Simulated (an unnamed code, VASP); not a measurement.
## MnAu2: VASP beside the unnamed code

INCAR

```
PREC     = Accurate       # precision mode
ENCUT    = 520            # plane-wave cutoff, eV
EDIFF    = 1E-7           # SCF threshold, eV
ISMEAR   = 0              # smearing method
SIGMA    = 0.05           # smearing width, eV
LREAL    = F              # projectors in reciprocal space
LASPH    = T              # aspherical terms in the spheres
NELM     = 150            # most SCF steps
ALGO     = Fast           # electronic algorithm
ISIF     = 2              # what is computed and relaxed
LWAVE    = F              # write WAVECAR
LCHARG   = F              # write CHGCAR
ISPIN    = 2              # spin polarisation
MAGMOM   = 3.5 3.5 0 0 0 0 # initial moments
LORBIT   = 11             # projections on sites
LMAXMIX  = 4              # l up to which the mixer works
NBANDS   = 48             # bands
```

File KPOINTS:

```
Automatic mesh
0
Gamma
  10 10 4
```

The input POSCAR:

```
MnAu2
1.0
    3.3079666294      0.0000000000      0.0000000000
    0.0000000000      3.3079666294      0.0000000000
    0.0000000000      0.0000000000      8.4782061387
Mn Au
2 4
Direct
    0.0000000000      0.0000000000      0.0000000000
    0.5000000000      0.5000000000      0.5000000000
    0.0000000000      0.0000000000      0.3389077275
    0.0000000000      0.0000000000      0.6610922725
    0.5000000000      0.5000000000      0.8389077275
    0.5000000000      0.5000000000      1.1610922725
```

Input for the unnamed code:

```yaml
crystal:
  lattice:
    - [3.3079666294, 0.0, 0.0]
    - [0.0, 3.3079666294, 0.0]
    - [0.0, 0.0, 8.4782061387]
  atoms:
    - { symbol: Mn, position: [0.0, 0.0, 0.0], spin: 3.5 }
    - { symbol: Au, position: [0.0, 0.0, 0.3389077275] }
    - { symbol: Au, position: [0.0, 0.0, 0.6610922725] }
    - { symbol: Mn, position: [0.5, 0.5, 0.5], spin: 3.5 }
    - { symbol: Au, position: [0.5, 0.5, 0.8389077275] }
    - { symbol: Au, position: [0.5, 0.5, 1.1610922725] }
basis:
  ecutwfc: 420
  ecutrho_ratio: 4
kpoints:
  mp_grid: { grid: [10, 10, 4] }
hamiltonian:
  xc: lda
scf:
  occupations: { method: gaussian, width: 0.05 }
  lower_state_search: "off"
output:
  forces: true
  stress: true
  eigenvalues: true
  populations: true
magnetization:
  spin_polarized: true
```

Alike in both runs: task single point; functional LDA; k mesh 10 × 10 × 4; occupations gaussian, width 0.05 eV; collinear spin.

|  | VASP | unnamed code |
| --- | --- | --- |
| version | VASP 6.6.1 | unnamed code |
| potentials or method | VASP PAW LDA potentials, release 64 (Mn_pv, Au) | scalar-relativistic, plane waves, PAW |
| plane-wave cutoff (eV) | 520 | 420 |
| valence electrons in the cell | 70 | 106 |

```csv
,VASP,unnamed code,unnamed code less VASP
gap on the k mesh at the Fermi level (eV),none,none,-
pressure (GPa),0.4,0.4,0.00
rms of the force components (eV/Å),0.003,0.007,+0.0039
net moment per atom (μB),1.29,1.30,+0.013
size of the moment on the site where the two differ most (μB),3.63,3.68,+0.047
```

LDA's correlation is that of Perdew and Zunger in VASP and of Perdew and Wang (1992) in the unnamed code. Site moments also hang on the region over which each program counts them. A gap of «none» marks a metal or a gap that the smearing closes. VASP's potentials hold 70 valence electrons a cell and the unnamed code's 106, so a difference there can come from the potentials and not from the codes.

Neither program's run includes spin-orbit coupling.

Run times:

|  | VASP | unnamed code |
| --- | --- | --- |
| wall time | not given | 26 s |
| run on | 1 core | 2 threads |
| processor | virtual AMD Turin | Intel Xeon 6975P-C (Granite Rapids) |
| launch command | `mpirun -np 1 vasp_std > vasp.out` | `dft run input.yaml --threads 2 --pin off --max-ram 5120MiB --backend cpu --events-out ev --progress --plain --runs-dir out` |

Each run was timed once on a shared host, so it is rough. A run may also have computed things that aren't shown. The unnamed code was a development build. These times show the scale of the cost.
